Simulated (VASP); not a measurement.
# C (Cmme) in VASP: notebook

The runs below take C through single point, with r2SCAN.

Everything below comes from runs of VASP 6.6.1. Logs are shortened: lines on timing, memory, paths and dates and some standing lists are left out, and cuts for length are marked.

### 1 The cell of the first run

It takes space group Cmme (No. 67, orthorhombic). Conventional cell: a = 2.371 Å, b = 4.107 Å, c = 6.926 Å, α = 90.00°, β = 90.00°, γ = 90.00°. Within 1.8 Å of C (site symmetry m) lie 3 C at 1.37 Å.

### 2 Single point, r2SCAN

File POSCAR:

```
C
1.0
    1.1856692388     -2.0536538504      0.0000000000
    1.1856692388      2.0536538504      0.0000000000
    0.0000000000      0.0000000000      6.9257160379
C
4
Direct
    0.0833800000      0.9166200000      0.7531400000
    0.5833800000      0.4166200000      0.2468600000
    0.9166200000      0.0833800000      0.2468600000
    0.4166200000      0.5833800000      0.7531400000
```

File INCAR.step1:

```
SYSTEM = C
ALGO = Normal
EDIFF = 1E-4
ENCUT = 520
GGA = PE
ISMEAR = 1
LASPH = .True.
LCHARG = .False.
LREAL = .False.
LWAVE = .True.
NBANDS = 16
NELM = 60
PREC = Accurate
SIGMA = 0.1
```

File INCAR.step2:

```
SYSTEM = C
ALGO = Normal
EDIFF = 1E-7
ENCUT = 520
ISIF = 2
ISMEAR = 1
ISTART = 1
LASPH = .True.
LCHARG = .True.
LELF = .True.
LMIXTAU = .True.
LREAL = .False.
LVHAR = .True.
LWAVE = .False.
METAGGA = R2SCAN
NBANDS = 16
NELM = 60
PREC = Accurate
SIGMA = 0.1
```

File KPOINTS:

```
k-points
0
Gamma
  11 11 4
  0 0 0
```

Potentials or basis: VASP PAW PBE potentials, release 64 (C).

On the command line:

```console
$ cat potpaw_PBE.64/C/POTCAR > POTCAR
$ cp INCAR.step1 INCAR
$ mpirun -np 1 vasp_std > vasp.out
$ cp INCAR.step2 INCAR
$ mpirun -np 1 vasp_std > vasp.out
```

OUTCAR:

```text
SYSTEM = C
   EDIFF = 1E-7
   ENCUT = 520
   ISIF = 2
   ISMEAR = 1
   ISTART = 1
   LASPH = .True.
   LREAL = .False.
   METAGGA = R2SCAN
   NELM = 60
   PREC = Accurate

 ion  position               nearest neighbor table
   1  0.083  0.917  0.753-   4 1.37   4 1.37   4 1.37
   2  0.583  0.417  0.247-   3 1.37   3 1.37   3 1.37
   3  0.917  0.083  0.247-   2 1.37   2 1.37   2 1.37
   4  0.417  0.583  0.753-   1 1.37   1 1.37   1 1.37

  LATTYP: Found a hexagonal cell.
 ALAT       =     2.3713510244
 C/A-ratio  =     2.9205781711

  Lattice vectors:

 A1 = (   1.1856692388,  -2.0536538504,   0.0000000000)
 A2 = (   1.1856692388,   2.0536538504,   0.0000000000)
 A3 = (   0.0000000000,   0.0000000000,   6.9257160379)

Analysis of symmetry for initial positions (statically):
=====================================================================
 Subroutine PRICEL returns:
 Original cell was already a primitive cell.

 Routine SETGRP: Setting up the symmetry group for a
 hexagonal supercell.

 Subroutine GETGRP returns: Found  8 space group operations
 (whereof  4 operations were pure point group operations)
 out of a pool of 24 trial point group operations.

The static configuration has the point symmetry C_2h.
 The point group associated with its full space group is D_2h.

Analysis of symmetry for dynamics (positions and initial velocities):
=====================================================================
 Subroutine PRICEL returns:
 Original cell was already a primitive cell.

 Routine SETGRP: Setting up the symmetry group for a
 hexagonal supercell.

 Subroutine GETGRP returns: Found  8 space group operations
 (whereof  4 operations were pure point group operations)
 out of a pool of 24 trial point group operations.

The dynamic configuration has the point symmetry C_2h.
 The point group associated with its full space group is D_2h.

 Subroutine INISYM returns: Found  8 space group operations
 (whereof  4 operations are pure point group operations),
 and found     1 'primitive' translations

----------------------------------------------------------------------------------------

                                     Primitive cell

  volume of cell :      33.7276

  direct lattice vectors                    reciprocal lattice vectors
     1.185669239 -2.053653850  0.000000000     0.421702768 -0.243468489  0.000000000
     1.185669239  2.053653850  0.000000000     0.421702768  0.243468489  0.000000000
     0.000000000  0.000000000  6.925716038     0.000000000  0.000000000  0.144389402

  length of vectors
     2.371351024  2.371351024  6.925716038     0.486939555  0.486939555  0.144389402

  position of ions in fractional coordinates (direct lattice)
     0.083380000  0.916620000  0.753140000
     0.583380000  0.416620000  0.246860000
     0.916620000  0.083380000  0.246860000
     0.416620000  0.583380000  0.753140000

  ion indices of the primitive-cell ions
   primitive index   ion index
                 1           1
                 2           2
                 3           3
                 4           4

----------------------------------------------------------------------------------------

 KPOINTS: k-points

Automatic generation of k-mesh.
 Grid dimensions read from file:
 generate k-points for:   11   11    4

 Generating k-lattice:

  Cartesian coordinates                     Fractional coordinates (reciprocal lattice)
     0.038336615 -0.022133499  0.000000000     0.090909091  0.000000000  0.000000000
     0.038336615  0.022133499  0.000000000     0.000000000  0.090909091  0.000000000
     0.000000000  0.000000000  0.036097351     0.000000000  0.000000000  0.250000000

  Length of vectors
     0.044267232  0.044267232  0.036097351

  Shift w.r.t. Gamma in fractional coordinates (k-lattice)
     0.000000000  0.000000000  0.000000000

 Subroutine IBZKPT returns following result:
 ===========================================

 Found    108 irreducible k-points:

 Following reciprocal coordinates:
            Coordinates               Weight
  0.000000  0.000000  0.000000      1.000000
  0.090909  0.000000  0.000000      4.000000
 -0.090909  0.090909  0.000000      2.000000
  0.181818  0.000000  0.000000      4.000000
 -0.181818  0.181818  0.000000      2.000000
  0.272727  0.000000  0.000000      4.000000
[... 16 lines left out ...]
  0.454545  0.090909  0.000000      4.000000
  0.454545  0.454545  0.000000      2.000000
 [... further k-points ...]
   k-points           NKPTS =    108   k-points in BZ     NKDIM =    108   number of bands    NBANDS=     16
   number of dos      NEDOS =    301   number of ions     NIONS =      4
   total plane-waves  NPLWV =  17496
   dimension x,y,z NGX =    18 NGY =   18 NGZ =   54
   dimension x,y,z NGXF=    36 NGYF=   36 NGZF=  108
   ions per type =               4
   NGX,Y,Z   is equivalent  to a cutoff of  12.62, 12.62, 12.96 a.u.
   NGXF,Y,Z  is equivalent  to a cutoff of  25.24, 25.24, 25.92 a.u.
 SYSTEM =  C
   PREC   = accura    normal or accurate (medium, high low for compatibility)
   ISTART =      1    job   : 0-new  1-cont  2-samecut
   ICHARG =      0    charge: 1-file 2-atom 10-const
   ISPIN  =      1    spin polarized calculation?
   LNONCOLLINEAR =      F non collinear calculations
   LSORBIT =      F    spin-orbit coupling
   LASPH  =      T    aspherical Exc in radial PAW
   ENCUT  =  520.0 eV  38.22 Ry    6.18 a.u.   4.41  4.41 12.88*2*pi/ulx,y,z
   NELM   =     60;   NELMIN=  2; NELMDL=  0     # of ELM steps
   EDIFF  = 0.1E-06   stopping-criterion for ELM
   LREAL  =      F    real-space projection
   EDIFFG = 0.1E-05   stopping-criterion for IOM
   NSW    =      0    number of steps for IOM
   IBRION =     -1    ionic relax: 0-MD 1-quasi-New 2-CG
   NFREE  =      0    steps in history (QN), initial steepest desc. (CG)
   ISIF   =      2    stress and relaxation
   ISYM   =      2    0-nonsym 1-usesym 2-fastsym
   POTIM  = 0.5000    time-step for ionic-motion
   TEBEG  =    0.0;   TEEND  =   0.0 temperature during run
   PSTRESS=    0.0 pullay stress
   NELECT =      16.0000    total number of electrons
   NUPDOWN=      -1.0000    fix difference up-down
   EMIN   =  10.00;   EMAX   =-10.00  energy-range for DOS
   EFERMI =   0.00;   METHOD = LEGACY
   ISMEAR =     1;   SIGMA  =   0.10  broadening in eV -4-tet -1-fermi 0-gaus
   EFERMI_NEDOS =   21; number of points for ismear=-14 and -15
   IALGO  =     38    algorithm
   IMIX   =      4    mixing-type and parameters
     AMIX     =   0.40;   BMIX     =  1.00
     AMIX_MAG =   1.60;   BMIX_MAG =  1.00
  volume/ion in A,a.u.               =       8.43        56.90
  Fermi-wavevector in a.u.,A,eV,Ry     =   1.276791  2.412784 22.180138  1.630194
  Thomas-Fermi vector in A             =   2.409427
   LORBIT       =      0    0 simple, 1 ext, 2 COOP (PROOUT), +10 PAW based schemes
   METAGGA = R2SCAN    functional components
   LHFCALC =     F    Hartree Fock is set to
   AEXX    =    0.0000 exact exchange contribution
   IVDW    =     0    specifies the selected vdW correction
   LEPSILON=     F    determine dielectric tensor
   LRPA    =     F    only Hartree local field effects (RPA)
 non-spin polarized calculation
 Methfessel and Paxton  Order N= 1 SIGMA  =   0.10
  energy-cutoff  :      520.00
  volume of cell :       33.73
 maximum number of plane-waves:       932
 NGX is ok and might be reduce to    18

 number of electron      16.0000005 magnetization

 Free energy of the ion-electron system (eV)
  ---------------------------------------------------
  ext. energy  EPLUGINS =         0.00000000
  ---------------------------------------------------
  free energy    TOTEN  =       -39.36619656 eV

  energy without entropy =      -39.36622210  energy(sigma->0) =      -39.36620507

 E-fermi :   4.8581     XC(G=0): -11.1455

 val. band max:        4.7743145520   @ k =   0.3636   0.3636   0.0000
 cond. band min:       5.7911157479   @ k =   0.3636   0.2727   0.0000
 fundamental gap:      1.0168011960
 Fermi energy:         4.8580784127

 k-point     1 :       0.0000    0.0000    0.0000
  band No.  band energies     occupation
      1     -16.7852      2.00000
      2     -16.5656      2.00000
      3      -4.5975      2.00000
      4      -2.9550      2.00000
      5       1.8986      2.00000
      6       1.9060      2.00000
[... 8 lines left out ...]
     15      18.9650      0.00000
     16      19.0784      0.00000

 k-point     2 :       0.0909    0.0000    0.0000
  band No.  band energies     occupation
      1     -16.5633      2.00000
      2     -16.3466      2.00000
      3      -4.3237      2.00000
      4      -2.6927      2.00000
      5       1.0341      2.00000
      6       1.0590      2.00000
[... 8 lines left out ...]
     15      18.0462      0.00000
     16      18.2517      0.00000

 k-point     3 :      -0.0909    0.0909    0.0000
  band No.  band energies     occupation
      1     -16.5633      2.00000
      2     -16.3466      2.00000
      3      -4.3240      2.00000
      4      -2.6921      2.00000
      5       1.0274      2.00000
      6       1.0464      2.00000
[... 8 lines left out ...]
     15      18.1395      0.00000
     16      18.1564      0.00000

 k-point     4 :       0.1818    0.0000    0.0000
  band No.  band energies     occupation
      1     -15.9003      2.00000
      2     -15.6919      2.00000
      3      -3.5084      2.00000
      4      -1.9154      2.00000
      5      -1.1060      2.00000
      6      -1.0577      2.00000
[... 8 lines left out ...]
     15      18.0327      0.00000
     16      18.0328      0.00000

 k-point     5 :      -0.1818    0.1818    0.0000
  band No.  band energies     occupation
      1     -15.9005      2.00000
      2     -15.6918      2.00000
      3      -3.5101      2.00000
      4      -1.9122      2.00000
      5      -1.1113      2.00000
      6      -1.0668      2.00000
[... 8 lines left out ...]
     15      17.9895      0.00000
     16      18.0559      0.00000

 k-point     6 :       0.2727    0.0000    0.0000
  band No.  band energies     occupation
      1     -14.8050      2.00000
      2     -14.6102      2.00000
      3      -3.7672      2.00000
      4      -3.6917      2.00000
      5      -2.1765      2.00000
      6      -0.7355      2.00000
[... 8 lines left out ...]
     15      21.4625      0.00000
     16      21.4636      0.00000
[... 267 lines left out ...]
 k-point    21 :      -0.0909    0.4545    0.0000
  band No.  band energies     occupation
      1     -12.2448      2.00000
      2     -12.0824      2.00000
      3      -7.6610      2.00000
      4      -7.5503      2.00000
      5      -2.5565      2.00000
      6      -2.5211      2.00000
[... 8 lines left out ...]
     15      19.7145      0.00000
     16      21.5520      0.00000

 k-point    22 :      -0.4545    0.3636    0.0000
  band No.  band energies     occupation
      1     -12.2469      2.00000
      2     -12.0802      2.00000
      3      -7.6643      2.00000
      4      -7.5544      2.00000
      5      -2.5565      2.00000
      6      -2.5109      2.00000
[... 8 lines left out ...]
     15      19.7235      0.00000
     16      22.4408      0.00000

 k-point    23 :       0.4545    0.0909    0.0000
  band No.  band energies     occupation
      1     -10.4960      2.00000
      2     -10.4960      2.00000
      3      -9.5879      2.00000
      4      -9.5863      2.00000
      5      -2.7844      2.00000
      6      -2.7477      2.00000
[... 8 lines left out ...]
     15      19.5075      0.00000
     16      20.2204      0.00000

 k-point    24 :       0.4545    0.4545    0.0000
  band No.  band energies     occupation
      1     -10.5663      2.00000
      2     -10.4065      2.00000
      3      -9.6601      2.00000
      4      -9.5404      2.00000
      5      -2.7843      2.00000
      6      -2.7376      2.00000
[... 8 lines left out ...]
     15      19.1984      0.00000
     16      22.0084      0.00000

 [... further k-points ...]
[... 5 lines left out ...]
  --------------------------------------------------------------------------------------
  -------------------------------------------------------------------------------------
  Total       10.8642628     10.9158178      0.0808473      0.0000000     -0.0000000      0.0000000
  in kB      516.0899142    518.5389528      3.8405275      0.0000000     -0.0000000      0.0000000
  external PRESSURE =     346.1564648 kB  Pullay stress =       0.0000000 kB

 VOLUME and BASIS-vectors are now :
 -----------------------------------------------------------------------------
  energy-cutoff  :      520.00
  volume of cell :       33.73
      direct lattice vectors                 reciprocal lattice vectors
     1.185669239 -2.053653850  0.000000000     0.421702768 -0.243468489  0.000000000
     1.185669239  2.053653850  0.000000000     0.421702768  0.243468489  0.000000000
     0.000000000  0.000000000  6.925716038     0.000000000  0.000000000  0.144389402

 POSITION                                       TOTAL-FORCE (eV/Angst)
 -----------------------------------------------------------------------------------
      1.18567      1.71119      5.21603         0.000000      0.051822     -0.011143
      1.18567     -0.34247      1.70968         0.000000      0.051822      0.011143
      1.18567     -1.71119      1.70968         0.000000     -0.051822      0.011143
      1.18567      0.34247      5.21603         0.000000     -0.051822     -0.011143
 -----------------------------------------------------------------------------------
    total drift:                                0.000000     -0.000000     -0.000000

  FREE ENERGIE OF THE ION-ELECTRON SYSTEM (eV)
  ---------------------------------------------------
  free  energy   TOTEN  =       -39.3661965554 eV

  energy  without entropy=      -39.3662220995  energy(sigma->0) =      -39.36620507
```

Run time: 90 s. Hardware: 1 thread of Intel Xeon 6975P-C (Granite Rapids), shared host; peak memory 0.17 GiB.

Results:

| Property | Result |
| --- | --- |
| Free energy | -39.3662 eV |
| Pressure | 34.6 GPa |
| Largest force | 0.053 eV/Å |

Forces on the atoms (eV/Å):
```
C    0.000  0.052 -0.011
C    0.000  0.052  0.011
C    0.000 -0.052  0.011
C    0.000 -0.052 -0.011
```

Caveat: the stress differs along the axes, from 0 to 52 GPa; the PAW data sets were made with another functional, which shifts forces and pressure a little.

### 3 Single point, r2SCAN

This run uses another cell than the first one, of 8.67 Å³/atom.

File POSCAR:

```
C
1.0
    1.1965475458     -2.0724957639      0.0000000000
    1.1965475458      2.0724957639      0.0000000000
    0.0000000000      0.0000000000      6.9892582665
C
4
Direct
    0.0833800000      0.9166200000      0.7531400000
    0.5833800000      0.4166200000      0.2468600000
    0.9166200000      0.0833800000      0.2468600000
    0.4166200000      0.5833800000      0.7531400000
```

File INCAR.step1:

```
ALGO = Normal ; EDIFF = 1E-4
ENCUT = 520 ; GGA = PE
ISMEAR = 1 ; LASPH = True
LCHARG = False ; LREAL = False
LWAVE = True ; NBANDS = 16
NELM = 80 ; PREC = Accurate
SIGMA = 0.1
```

File INCAR.step2:

```
ALGO = Normal ; EDIFF = 1E-6
ENCUT = 520 ; ISIF = 2
ISMEAR = 1 ; ISTART = 1
LASPH = True ; LCHARG = True
LELF = True ; LMIXTAU = True
LREAL = False ; LVHAR = True
LWAVE = False ; METAGGA = R2SCAN
NBANDS = 16 ; NELM = 80
PREC = Accurate ; SIGMA = 0.1
```

File KPOINTS:

```
k-points
0
Gamma
  11 11 4
```

Potentials or basis: VASP PAW PBE potentials, release 64 (C).

On the command line:

```console
$ cat potpaw_PBE.64/C/POTCAR > POTCAR
$ cp INCAR.step1 INCAR
$ mpirun -np 1 vasp_std > vasp.out
$ cp INCAR.step2 INCAR
$ mpirun -np 1 vasp_std > vasp.out
```

Wall time 77 s (1 thread of Intel Xeon 6975P-C (Granite Rapids), shared host); peak memory 0.17 GiB.

The run converged. Its results:

```
Free energy   : -39.5396 eV
Pressure      : 24.6 GPa
Largest force : 0.050 eV/Å
```

Forces on the atoms (eV/Å):
```
C    0.000  0.049 -0.010
C    0.000  0.049  0.010
C    0.000 -0.049  0.010
C    0.000 -0.049 -0.010
```

Stress tensor (GPa, compression positive):
```
36.64  0.00  0.00
 0.00 36.86  0.00
 0.00  0.00  0.19
```

Caveat: the stress differs along the axes, from 0 to 37 GPa; the PAW data sets were made with another functional, which shifts forces and pressure a little.

(Part 1 of 2 ends here.)
